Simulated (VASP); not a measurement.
# LiF (Griceite) (Fm-3m) in VASP: single point with PBE

Aim: the single point of LiF (Griceite) with PBE.

Program: VASP 6.6.1. These are calculated values, not measurements. Logs are shortened: lines on timing, memory, paths and dates and some standing lists are left out, and cuts for length are marked.

## 1. The cell of the first run

It takes space group Fm-3m (No. 225, cubic). The conventional cell has a = 4.028 Å, b = 4.028 Å, c = 4.028 Å, α = 90.00°, β = 90.00°, γ = 90.00°. Within 2.7 Å of Li (site symmetry m-3m) lie 6 F at 2.01 Å. F (site symmetry m-3m) has 6 Li at 2.01 Å within 2.7 Å.

## 2. Single point, PBE

Input file INCAR:

```
PREC     = Accurate       # precision mode
ENCUT    = 750            # plane-wave cutoff, eV
EDIFF    = 1E-6           # SCF threshold, eV
ISMEAR   = 0              # smearing method
SIGMA    = 0.01           # smearing width, eV
LREAL    = False          # projectors in reciprocal space
LASPH    = True           # aspherical terms in the spheres
NELM     = 120            # most SCF steps
ALGO     = Normal         # electronic algorithm
ISIF     = 2              # what is computed and relaxed
LWAVE    = False          # write WAVECAR
LCHARG   = False          # write CHGCAR
GGA      = PE             # functional
NBANDS   = 12             # bands
GGA_COMPAT= False
```

Input file KPOINTS:

```
regular mesh
0
Gamma
  4 4 4
```

Input file POSCAR:

```
LiF
1.0
    2.8482260000      0.0000000000      0.0000000000
    1.4241130000      2.4666360717      0.0000000000
    1.4241130000      0.8222120239      2.3255667907
Li F
1 1
Direct
    0.0000000000      0.0000000000      0.0000000000
    0.5000000000      0.5000000000      0.5000000000
```

Potentials or basis: VASP PAW PBE potentials, release 64 (Li_sv, F).

Started as:

```sh
> cat potpaw_PBE.64/Li_sv/POTCAR potpaw_PBE.64/F/POTCAR > POTCAR
> mpirun -np 1 vasp_std > vasp.out
```

OUTCAR:

```text
PREC = Accurate
   ENCUT = 750
   EDIFF = 1E-6
   ISMEAR = 0
   LREAL = False
   LASPH = True
   NELM = 120
   ISIF = 2
   GGA = PE

 ion  position               nearest neighbor table
   1  0.000  0.000  0.000-   2 2.01   2 2.01   2 2.01   2 2.01   2 2.01   2 2.01
   2  0.500  0.500  0.500-   1 2.01   1 2.01   1 2.01   1 2.01   1 2.01   1 2.01

  LATTYP: Found a face centered cubic cell.
 ALAT       =     4.0279998379

  Lattice vectors:

 A1 = (   2.8482260000,   0.0000000000,   0.0000000000)
 A2 = (   1.4241130000,   2.4666360717,   0.0000000000)
 A3 = (   1.4241130000,   0.8222120239,   2.3255667907)

Analysis of symmetry for initial positions (statically):
=====================================================================
 Subroutine PRICEL returns:
 Original cell was already a primitive cell.

 Routine SETGRP: Setting up the symmetry group for a
 face centered cubic supercell.

 Subroutine GETGRP returns: Found 48 space group operations
 (whereof 48 operations were pure point group operations)
 out of a pool of 48 trial point group operations.

The static configuration has the point symmetry O_h .

Analysis of symmetry for dynamics (positions and initial velocities):
=====================================================================
 Subroutine PRICEL returns:
 Original cell was already a primitive cell.

 Routine SETGRP: Setting up the symmetry group for a
 face centered cubic supercell.

 Subroutine GETGRP returns: Found 48 space group operations
 (whereof 48 operations were pure point group operations)
 out of a pool of 48 trial point group operations.

The dynamic configuration has the point symmetry O_h .

 Subroutine INISYM returns: Found 48 space group operations
 (whereof 48 operations are pure point group operations),
 and found     1 'primitive' translations

----------------------------------------------------------------------------------------

                                     Primitive cell

  volume of cell :      16.3384

  direct lattice vectors                    reciprocal lattice vectors
     2.848226000  0.000000000  0.000000000     0.351095735 -0.202705217 -0.143334233
     1.424113000  2.466636072  0.000000000     0.000000000  0.405410434 -0.143334233
     1.424113000  0.822212024  2.325566791     0.000000000  0.000000000  0.430002700

  length of vectors
     2.848226000  2.848226000  2.848226000     0.430002700  0.430002700  0.430002700

  position of ions in fractional coordinates (direct lattice)
     0.000000000  0.000000000  0.000000000
     0.500000000  0.500000000  0.500000000

  ion indices of the primitive-cell ions
   primitive index   ion index
                 1           1
                 2           2

----------------------------------------------------------------------------------------

 KPOINTS: regular mesh

Automatic generation of k-mesh.
 Grid dimensions read from file:
 generate k-points for:    4    4    4

 Generating k-lattice:

  Cartesian coordinates                     Fractional coordinates (reciprocal lattice)
     0.087773934 -0.050676304 -0.035833558     0.250000000  0.000000000 -0.000000000
     0.000000000  0.101352608 -0.035833558     0.000000000  0.250000000  0.000000000
     0.000000000  0.000000000  0.107500675     0.000000000  0.000000000  0.250000000

  Length of vectors
     0.107500675  0.107500675  0.107500675

  Shift w.r.t. Gamma in fractional coordinates (k-lattice)
     0.000000000  0.000000000  0.000000000

 Subroutine IBZKPT returns following result:
 ===========================================

 Found      8 irreducible k-points:

 Following reciprocal coordinates:
            Coordinates               Weight
  0.000000  0.000000  0.000000      1.000000
  0.250000 -0.000000  0.000000      8.000000
  0.500000 -0.000000  0.000000      4.000000
  0.250000  0.250000  0.000000      6.000000
  0.500000  0.250000  0.000000     24.000000
 -0.250000  0.250000 -0.000000     12.000000
  0.500000  0.500000  0.000000      3.000000
 -0.250000  0.500000  0.250000      6.000000
   k-points           NKPTS =      8   k-points in BZ     NKDIM =      8   number of bands    NBANDS=     12
   number of dos      NEDOS =    301   number of ions     NIONS =      2
   total plane-waves  NPLWV =  21952
   dimension x,y,z NGX =    28 NGY =   28 NGZ =   28
   dimension x,y,z NGXF=    56 NGYF=   56 NGZF=   56
   ions per type =               1   1
   NGX,Y,Z   is equivalent  to a cutoff of  16.34, 16.34, 16.34 a.u.
   NGXF,Y,Z  is equivalent  to a cutoff of  32.69, 32.69, 32.69 a.u.
 SYSTEM =  unknown system
   PREC   = accura    normal or accurate (medium, high low for compatibility)
   ISTART =      0    job   : 0-new  1-cont  2-samecut
   ICHARG =      2    charge: 1-file 2-atom 10-const
   ISPIN  =      1    spin polarized calculation?
   LNONCOLLINEAR =      F non collinear calculations
   LSORBIT =      F    spin-orbit coupling
   LASPH  =      T    aspherical Exc in radial PAW
   ENCUT  =  750.0 eV  55.12 Ry    7.42 a.u.   6.36  6.36  6.36*2*pi/ulx,y,z
   NELM   =    120;   NELMIN=  2; NELMDL= -5     # of ELM steps
   EDIFF  = 0.1E-05   stopping-criterion for ELM
   LREAL  =      F    real-space projection
   EDIFFG = 0.1E-04   stopping-criterion for IOM
   NSW    =      0    number of steps for IOM
   IBRION =     -1    ionic relax: 0-MD 1-quasi-New 2-CG
   NFREE  =      0    steps in history (QN), initial steepest desc. (CG)
   ISIF   =      2    stress and relaxation
   ISYM   =      2    0-nonsym 1-usesym 2-fastsym
   POTIM  = 0.5000    time-step for ionic-motion
   TEBEG  =    0.0;   TEEND  =   0.0 temperature during run
   PSTRESS=    0.0 pullay stress
   NELECT =      10.0000    total number of electrons
   NUPDOWN=      -1.0000    fix difference up-down
   EMIN   =  10.00;   EMAX   =-10.00  energy-range for DOS
   EFERMI =   0.00;   METHOD = LEGACY
   ISMEAR =     0;   SIGMA  =   0.01  broadening in eV -4-tet -1-fermi 0-gaus
   EFERMI_NEDOS =   21; number of points for ismear=-14 and -15
   IALGO  =     38    algorithm
   IMIX   =      4    mixing-type and parameters
     AMIX     =   0.40;   BMIX     =  1.00
     AMIX_MAG =   1.60;   BMIX_MAG =  1.00
  volume/ion in A,a.u.               =       8.17        55.13
  Fermi-wavevector in a.u.,A,eV,Ry     =   1.389970  2.626662 26.286676  1.932016
  Thomas-Fermi vector in A             =   2.513950
   LORBIT       =      0    0 simple, 1 ext, 2 COOP (PROOUT), +10 PAW based schemes
   GGA     = PE    functional components
   LHFCALC =     F    Hartree Fock is set to
   AEXX    =    0.0000 exact exchange contribution
   IVDW    =     0    specifies the selected vdW correction
   LEPSILON=     F    determine dielectric tensor
   LRPA    =     F    only Hartree local field effects (RPA)
 non-spin polarized calculation
 Gauss-broadening in eV      SIGMA  =   0.01
  energy-cutoff  :      750.00
  volume of cell :       16.34
 maximum number of plane-waves:       778
 NGX is ok and might be reduce to    28
   NGX = 13   NGY = 13   NGZ = 13

 number of electron      10.0000002 magnetization

 Free energy of the ion-electron system (eV)
  ---------------------------------------------------
  ext. energy  EPLUGINS =         0.00000000
  ---------------------------------------------------
  free energy    TOTEN  =        -9.64088972 eV

  energy without entropy =       -9.64088972  energy(sigma->0) =       -9.64088972

 E-fermi :  -0.8445     XC(G=0):  -9.9841

 val. band max:       -1.0261971188   @ k =   0.0000   0.0000   0.0000
 cond. band min:       8.0494015322   @ k =   0.0000   0.0000   0.0000
 fundamental gap:      9.0755986511
 Fermi energy:        -0.8445343728

 k-point     1 :       0.0000    0.0000    0.0000
  band No.  band energies     occupation
      1     -41.9348      2.00000
      2     -20.9982      2.00000
      3      -1.0262      2.00000
      4      -1.0262      2.00000
      5      -1.0262      2.00000
      6       8.0494      0.00000
      7      22.9436      0.00000
      8      22.9436      0.00000
      9      22.9436      0.00000
     10      23.3020      0.00000
     11      23.3020      0.00000
     12      23.3020      0.00000

 k-point     2 :       0.2500   -0.0000    0.0000
  band No.  band energies     occupation
      1     -41.9056      2.00000
      2     -20.7885      2.00000
      3      -2.3973      2.00000
      4      -1.1438      2.00000
      5      -1.1438      2.00000
      6       9.3110      0.00000
      7      16.9129      0.00000
      8      19.5283      0.00000
      9      19.5283      0.00000
     10      25.9884      0.00000
     11      26.5034      0.00000
     12      26.5034      0.00000

 k-point     3 :       0.5000   -0.0000    0.0000
  band No.  band energies     occupation
      1     -41.8765      2.00000
      2     -20.5626      2.00000
      3      -3.5470      2.00000
      4      -1.2543      2.00000
      5      -1.2543      2.00000
      6       9.7488      0.00000
      7      15.6991      0.00000
      8      17.8740      0.00000
      9      17.8740      0.00000
     10      29.3159      0.00000
     11      29.9964      0.00000
     12      29.9964      0.00000

 k-point     4 :       0.2500    0.2500    0.0000
  band No.  band energies     occupation
      1     -41.8970      2.00000
      2     -20.6914      2.00000
      3      -2.4573      2.00000
      4      -1.5352      2.00000
      5      -1.5352      2.00000
      6      10.3777      0.00000
      7      17.7249      0.00000
      8      18.6929      0.00000
      9      19.5933      0.00000
     10      19.5933      0.00000
     11      32.0142      0.00000
     12      32.0142      0.00000

 k-point     5 :       0.5000    0.2500    0.0000
  band No.  band energies     occupation
      1     -41.8690      2.00000
      2     -20.4327      2.00000
      3      -3.3955      2.00000
      4      -2.1897      2.00000
      5      -1.6537      2.00000
      6      11.9375      0.00000
      7      14.8073      0.00000
      8      17.6818      0.00000
      9      18.5776      0.00000
     10      23.0056      0.00000
     11      31.9470      0.00000
     12      32.6651      0.00000

 k-point     6 :      -0.2500    0.2500   -0.0000
  band No.  band energies     occupation
      1     -41.8776      2.00000
      2     -20.5379      2.00000
      3      -2.8898      2.00000
      4      -2.3552      2.00000
      5      -1.2711      2.00000
      6      11.0577      0.00000
      7      14.7625      0.00000
      8      18.4133      0.00000
      9      18.4473      0.00000
     10      27.8958      0.00000
     11      28.0358      0.00000
     12      28.0674      0.00000

 k-point     7 :       0.5000    0.5000    0.0000
  band No.  band energies     occupation
      1     -41.8614      2.00000
      2     -20.2976      2.00000
      3      -4.0306      2.00000
      4      -2.0236      2.00000
      5      -2.0236      2.00000
      6      13.7825      0.00000
      7      15.4497      0.00000
      8      16.4054      0.00000
      9      19.2106      0.00000
     10      19.2106      0.00000
     11      32.2263      0.00000
     12      37.1991      0.00000

 k-point     8 :      -0.2500    0.5000    0.2500
  band No.  band energies     occupation
      1     -41.8603      2.00000
      2     -20.3240      2.00000
      3      -3.1014      2.00000
      4      -3.1014      2.00000
      5      -1.8230      2.00000
      6      14.0259      0.00000
      7      14.0259      0.00000
      8      16.4110      0.00000
      9      18.1977      0.00000
     10      26.4157      0.00000
     11      26.4157      0.00000
     12      32.9474      0.00000

------------------------ aborting loop because EDIFF is reached ----------------------------------------

  FORCE on cell =-STRESS in cart. coord.  units (eV):
  Direction    XX          YY          ZZ          XY          YZ          ZX
  --------------------------------------------------------------------------------------
  -------------------------------------------------------------------------------------
  Total        0.1502320      0.1502320      0.1502320     -0.0000000     -0.0000000     -0.0000000
  in kB       14.7321035     14.7321035     14.7321035     -0.0000000     -0.0000000     -0.0000000
  external PRESSURE =      14.7321035 kB  Pullay stress =       0.0000000 kB

 VOLUME and BASIS-vectors are now :
 -----------------------------------------------------------------------------
  energy-cutoff  :      750.00
  volume of cell :       16.34
      direct lattice vectors                 reciprocal lattice vectors
     2.848226000  0.000000000  0.000000000     0.351095735 -0.202705217 -0.143334233
     1.424113000  2.466636072  0.000000000     0.000000000  0.405410434 -0.143334233
     1.424113000  0.822212024  2.325566791     0.000000000  0.000000000  0.430002700

 POSITION                                       TOTAL-FORCE (eV/Angst)
 -----------------------------------------------------------------------------------
      0.00000      0.00000      0.00000         0.000000      0.000000      0.000000
      2.84823      1.64442      1.16278        -0.000000     -0.000000      0.000000
 -----------------------------------------------------------------------------------
    total drift:                                0.000000      0.000000      0.000000

  FREE ENERGIE OF THE ION-ELECTRON SYSTEM (eV)
  ---------------------------------------------------
  free  energy   TOTEN  =        -9.6408897157 eV

  energy  without entropy=       -9.6408897157  energy(sigma->0) =       -9.64088972
```

Wall time 7.5 s (1 thread of Intel Xeon Platinum 8375C at 2.90GHz (Ice Lake), shared host); peak memory 0.13 GiB.

Results:

| Item | Value |
| --- | --- |
| Free energy | -9.6409 eV |
| Pressure | 1.5 GPa |
| Band gap on the k mesh | 9.08 eV, direct |

Levels at points of the mesh, in eV from the valence-band top:
```csv
k point,band 3,band 4,band 5,band 6,band 7,band 8
"(0.00, 0.00, 0.00)",0.00,0.00,0.00,9.08,23.97,23.97
"(0.50, 0.00, 0.00)",-2.52,-0.23,-0.23,10.77,16.73,18.90
"(0.50, 0.50, 0.00)",-3.00,-1.00,-1.00,14.81,16.48,17.43
```

Caveat: the k points lie up to 0.68 Å⁻¹ apart.
